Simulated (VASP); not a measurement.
HfSi3O8, 12 atoms in the cell. It takes space group Pmm2 (No. 25, orthorhombic). The conventional cell has a = 3.508 Å, b = 5.763 Å, c = 5.823 Å, α = 90.00°, β = 90.00°, γ = 90.00°. Si (site symmetry m) has 6 O at 1.66 to 2.12 Å within 2.2 Å. Within 2.2 Å of Si (site symmetry mm2) lie 6 O at 1.65 to 2.02 Å. O (site symmetry mm2) has 2 Si at 1.66 Å within 2.2 Å. O (site symmetry m) has 1 Si at 1.65 Å and 1 Hf at 1.89 Å within 2.2 Å. O (site symmetry m) has 3 Si at 1.85 to 2.02 Å and 1 Hf at 2.35 Å and 4 O at 2.43 to 2.47 Å within 2.5 Å. Within 2.5 Å of O (site symmetry mm2) lie 4 Si at 1.83 to 2.12 Å and 5 O at 2.43 to 2.44 Å. O (site symmetry mm2) has 2 Si at 1.74 Å and 1 O at 2.34 Å within 2.4 Å. Within 2.7 Å of O (site symmetry mm2) lie 2 Hf at 2.00 Å and 2 Si at 2.02 Å and 5 O at 2.34 to 2.47 Å. 

| Item | Value |
| --- | --- |
| Program | VASP 6.6.1 |
| Task | single point |
| Functional | PBEsol |
| Potentials or basis | VASP PAW PBE potentials, release 64 (Si, O, Hf_pv) |
| Cutoff | 520 eV |
| k mesh | 6 × 4 × 4 |
| Occupations | fermi-dirac, width 0.02 eV |
| Spin | no spin polarisation |
| Dipole correction | no |
| Further INCAR settings | ALGO = Normal; EDIFF = 1e-06; NBANDS = 47 |

Potentials or basis: VASP PAW PBE potentials, release 64 (Si, O, Hf_pv).

Run with:

```sh
$ cat potpaw_PBE.64/Si/POTCAR potpaw_PBE.64/O/POTCAR potpaw_PBE.64/Hf_pv/POTCAR > POTCAR
$ mpirun -np 1 vasp_std > vasp.out
```

Hardware: 1 thread of AMD EPYC 9R45 96-Core Processor (Zen 5), with other jobs on the host.

Question: How long does it take, and how much memory?

Answer: Run time: 2.1 min on 1 thread of AMD EPYC 9R45 96-Core Processor (Zen 5), with other jobs on the host, peak memory 0.3 GiB. Counts: scf iterations 15, k points 36.
